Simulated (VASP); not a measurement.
Write the native input for VASP 6.6.1 that does the following.

| Property | Result |
| --- | --- |
| Task | relaxation of cell and atoms |
| Functional | PBE |
| Potentials or basis | VASP PAW PBE potentials, release 64 (In_d, B, H) |
| Cutoff | 500 eV |
| k mesh | 3 × 3 × 2 |
| Occupations | gaussian, width 0.15 eV |
| Spin | no spin polarisation |
| Dipole correction | no |
| Further INCAR settings | ALGO = Normal; EDIFF = 1e-07; IBRION = 2; EDIFFG = -0.08; NSW = 36; ISIF = 3 |

The structure of In3B2H3 lies in POSCAR:

```
In3B2H3
1.0
    4.7078506800      0.0000000000      0.0000000000
   -2.3539253400      4.0771182900      0.0000000000
    0.0000000000      0.0000000000      6.9400795300
In B H
3 2 3
Direct
    0.0000000000      0.0000000000      0.3492540600
    0.0000000000      0.0000000000      0.6507459400
    0.0000000000      0.0000000000      0.0000000000
    0.3333333300      0.6666666700      0.5000000000
    0.6666666700      0.3333333300      0.5000000000
    0.5000000000      0.0000000000      0.5000000000
    0.0000000000      0.5000000000      0.5000000000
    0.5000000000      0.5000000000      0.5000000000
```

The cell was generated, and may not be a known phase.

These files were run (other wordings do the same):

INCAR

```
PREC = Accurate
ENCUT = 500
EDIFF = 1E-7
ISMEAR = 0
SIGMA = 0.15
LREAL = False
LASPH = True
NELM = 120
ALGO = Normal
ISIF = 3
LWAVE = False
LCHARG = False
GGA = PE
IBRION = 2
NSW = 36
EDIFFG = -0.08
GGA_COMPAT = False
NELMIN = 4
```

KPOINTS

```
Automatic mesh
0
Gamma
  3 3 2
```

Potentials or basis: VASP PAW PBE potentials, release 64 (In_d, B, H).

Launch:

```sh
$ cat potpaw_PBE.64/In_d/POTCAR potpaw_PBE.64/B/POTCAR potpaw_PBE.64/H/POTCAR > POTCAR
$ mpirun -np 1 vasp_std > vasp.out
```

It gave:

```yaml
Relaxed_volume: 21.94 Å³/atom
Relaxed_cell: a = 4.755 Å, b = 4.755 Å, c = 8.966 Å, α = 90.00°, β = 90.00°, γ = 120.00°
Space_group_after_relaxing_to_0.1_Å: P6/mmm (No. 191)
Energy_gained_by_relaxing: 674.8 meV/atom
Ionic_steps: 19
Pressure_after_relaxing: -0.2 GPa
Largest_force_after_relaxing: 0.046 eV/Å
Band_gap_on_the_k_mesh: zero (bands 24 and 25 overlap by 0.33 eV)
```

Caveat: the k points lie up to 0.51 Å⁻¹ apart in the final cell; the volume moved by over 15 % at a fixed basis, so the end points are rough; spin-orbit coupling is left out, which moves the levels of the heavy elements; the relaxation stopped at a loose force limit of 0.08 eV/Å, so its end isn't a converged minimum.

Run time: 6.3 min on 1 thread of Intel Xeon 8481C, on a shared host, peak memory 0.26 GiB.
